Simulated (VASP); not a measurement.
A run of VASP 6.6.1 is set up as follows.

The input INCAR:

```
ALGO     = Normal         # electronic algorithm
EDIFF    = 1E-6           # SCF threshold, eV
ENCUT    = 500            # plane-wave cutoff, eV
GGA      = PS             # functional
GGA_COMPAT= False        
ISIF     = 2              # what is computed and relaxed
ISMEAR   = 1              # smearing method
LASPH    = True           # aspherical terms in the spheres
LCHARG   = False          # write CHGCAR
LREAL    = False          # projectors in reciprocal space
LWAVE    = False          # write WAVECAR
NBANDS   = 16             # bands
NELM     = 120            # most SCF steps
PREC     = Accurate       # precision mode
SIGMA    = 0.1            # smearing width, eV
```

File KPOINTS:

```
k-points
0
Gamma
  9 9 7
```

POSCAR

```
CaBr
1.0
    3.9493955507      0.0000000000      0.0000000000
   -1.9746977754      3.4202773210      0.0000000000
    0.0000000000      0.0000000000      4.3769119411
Ca Br
1 1
Direct
    0.0000000000      0.0000000000      0.0000000000
    0.3333333333      0.6666666667      0.5000000000
```

Potentials or basis: VASP PAW PBE potentials, release 64 (Ca_sv, Br).

The run is started by

```bash
$ cat potpaw_PBE.64/Ca_sv/POTCAR potpaw_PBE.64/Br/POTCAR > POTCAR
$ mpirun -np 1 vasp_std > vasp.out
```

Question: Predict the band gap on the k mesh.

Answer: Zero (an odd number of electrons rules out a gap without spin polarisation).

Question: Estimate the pressure.

Answer: -1.8 GPa.

Stress tensor (GPa, compression positive):
```
-2.00  0.00  0.00
 0.00 -2.00  0.00
 0.00  0.00 -1.40
```

Caveat: the PAW data sets were made with another functional, which shifts forces and pressure a little; an odd number of electrons without spin polarisation forces a metal; a magnetic or distorted state may lie lower.

Run time: the PBEsol single point behind this (2 atoms in its input) took 39 s of wall time on one MPI rank of Intel Xeon (Emerald Rapids). The host was shared with other jobs.
